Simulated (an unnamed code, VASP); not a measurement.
# In2O3: VASP beside the unnamed code

```
CELL_PARAMETERS angstrom
2.75390 1.58997 4.85346
-2.75390 1.58997 4.85346
0.00000 -3.17993 4.85346
ATOMIC_POSITIONS crystal
In 0.64292 0.64292 0.64292
In 0.85708 0.85708 0.85708
In 0.35708 0.35708 0.35708
In 0.14292 0.14292 0.14292
O 0.04659 0.75000 0.45341
O 0.75000 0.45341 0.04659
O 0.45341 0.04659 0.75000
O 0.95341 0.25000 0.54659
O 0.54659 0.95341 0.25000
O 0.25000 0.54659 0.95341
```

Alike in both runs: task single point; functional PBE; k mesh 6 × 6 × 6; occupations fermi-dirac, width 0.02 eV; no spin polarisation.

```csv
,VASP,unnamed code
version,VASP 6.6.1,unnamed code
potentials or method,"VASP PAW PBE potentials, release 64 (In_d, O)","plane waves, PAW"
plane-wave cutoff (eV),520,420
valence electrons in the cell,88,88
```

The unnamed code gave:

```
gap on the k mesh at the Fermi level (eV)                     : 1.23
pressure (GPa)                                                : 6.4
traceless stress, the component that is largest in VASP (GPa) : -0.41
rms of the force components (eV/Å)                            : 0.037
```

Problem. Which values does VASP return?

Solution. gap on the k mesh at the Fermi level (eV): 1.22; pressure (GPa): 6.9; traceless stress, the component that is largest in VASP (GPa): -0.53; rms of the force components (eV/Å): 0.033.

Atom by atom the forces differ by 0.006 eV/Å (rms over components). With one functional, cell and mesh, what is left measures potentials, basis and numerics.

How long it took:

|  | VASP | unnamed code |
| --- | --- | --- |
| wall time | not given | 12 s |
| run on | 1 core | 4 threads |
| processor | Intel Xeon 6975P-C (Granite Rapids) | Intel Xeon at 2.5 GHz (Skylake/Cascade Lake) |
| launch command | `mpirun -np 1 vasp_std > vasp.out` | `dft run input.yaml --threads 4 --pin off --max-ram 6451MiB --backend cpu --events-out ev --progress --plain --runs-dir out` |

Each time is that of a single run on a shared host, so it is rough. A time includes anything else that the run computed. The unnamed code was a development build. These times show the scale of the cost.
